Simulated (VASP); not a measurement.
Write the native input for VASP 6.6.1 that does the following.

| Quantity | Value |
| --- | --- |
| Task | single point |
| Functional | PBEsol |
| Potentials or basis | VASP PAW PBE potentials, release 64 (Os) |
| Cutoff | 520 eV |
| k mesh | 18 × 18 × 12 |
| Occupations | gaussian, width 0.15 eV |
| Spin | no spin polarisation |
| Dipole correction | no |
| Further INCAR settings | ALGO = Fast; EDIFF = 1e-06; NBANDS = 15 |

The structure of Os lies in POSCAR:

```
Os
1.0
    2.7340999755      0.0000000000      0.0000000000
   -1.3670499878      2.3678000353      0.0000000000
    0.0000000000      0.0000000000      4.3197000000
Os
2
Direct
    0.3333333333      0.6666666667      0.2037004885
    0.6666666667      0.3333333333      0.7500000000
```

This cell differs from its parent crystal: atom 1 (Os) moved by (+0.000, -0.200) A along x and z.

The input as run:

INCAR

```
PREC = Accurate ; ENCUT = 520
EDIFF = 1E-6 ; ISMEAR = 0
SIGMA = 0.15 ; LREAL = False
LASPH = True ; NELM = 60
ALGO = Fast ; ISIF = 2
LWAVE = False ; LCHARG = False
GGA = PS ; NBANDS = 15
```

KPOINTS

```
Automatic mesh
0
Gamma
  18 18 12
```

Potentials or basis: VASP PAW PBE potentials, release 64 (Os).

Run with:

```console
$ cat potpaw_PBE.64/Os/POTCAR > POTCAR
$ mpirun -np 1 vasp_std > vasp.out
```

Results of the run:

* Pressure: 7.8 GPa
* Largest force: 3.704 eV/Å
* Band gap on the k mesh: zero (bands 8 and 9 overlap by 3.56 eV)

Caveat: the cell differs from its parent crystal (atom 1 (Os) moved by (+0.000, -0.200) A along x and z); the stress differs along the axes, from 3 to 17 GPa; the PAW data sets were made with another functional, which shifts forces and pressure a little; spin-orbit coupling is left out, which moves the levels of the heavy elements.

It took 2.2 min on 1 thread of Oxide Virtual Turin-like Processor, with other jobs on the host, peak memory 0.22 GiB.
